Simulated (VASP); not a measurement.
# TiGa6: single point with PBE

TiGa6:

```
Ti Ga
1.0
     5.63230    0.00000    0.00000
     0.00000    5.63230    0.00000
     0.00000    0.00000    3.90807
Ti Ga
1 6
Direct
  0.00000 0.00000 0.50000
  0.73784 0.73784 0.00000
  0.26216 0.26216 0.00000
  0.26216 0.73784 0.00000
  0.73784 0.26216 0.00000
  0.00000 0.50000 0.50000
  0.50000 0.00000 0.50000
```

The cell was generated, and may not be a known phase.

```yaml
Program: VASP 6.6.1
Task: single point
Functional: PBE
Potentials_or_basis: VASP PAW PBE potentials, release 64 (Ti_sv, Ga_d)
Cutoff: 500 eV
k_mesh: 3 × 3 × 3
Occupations: gaussian, width 0.2 eV
Spin: no spin polarisation
```

```yaml
Pressure: 0.0 GPa
Largest_force: 0.061 eV/Å
Band_gap_on_the_k_mesh: zero (bands 45 and 46 overlap by 1.77 eV)
```

Forces in eV/Å, atoms in the order of the input:
```
Ti   0.000  0.000  0.000
Ga  -0.043 -0.043  0.000
Ga   0.043  0.043  0.000
Ga   0.043 -0.043  0.000
Ga  -0.043  0.043  0.000
Ga   0.000  0.000  0.000
Ga   0.000  0.000  0.000
```

Stress tensor (GPa, compression positive):
```
 0.26  0.00  0.00
 0.00  0.26  0.00
 0.00  0.00 -0.61
```

Levels at points of the mesh, in eV from the Fermi level:
| k point | band 42 | band 43 | band 44 | band 45 | band 46 | band 47 |
| --- | --- | --- | --- | --- | --- | --- |
| (0.00, 0.00, 0.00) | -1.58 | -1.58 | -1.30 | 0.17 | 0.17 | 1.17 |

Run time: 61 s on 1 thread of Intel(R) Xeon(R) Processor (Emerald Rapids) (shared host), peak memory 0.22 GiB.

Caveat: the k points lie up to 0.54 Å⁻¹ apart, too coarse for converged energies and pressures of a metal.
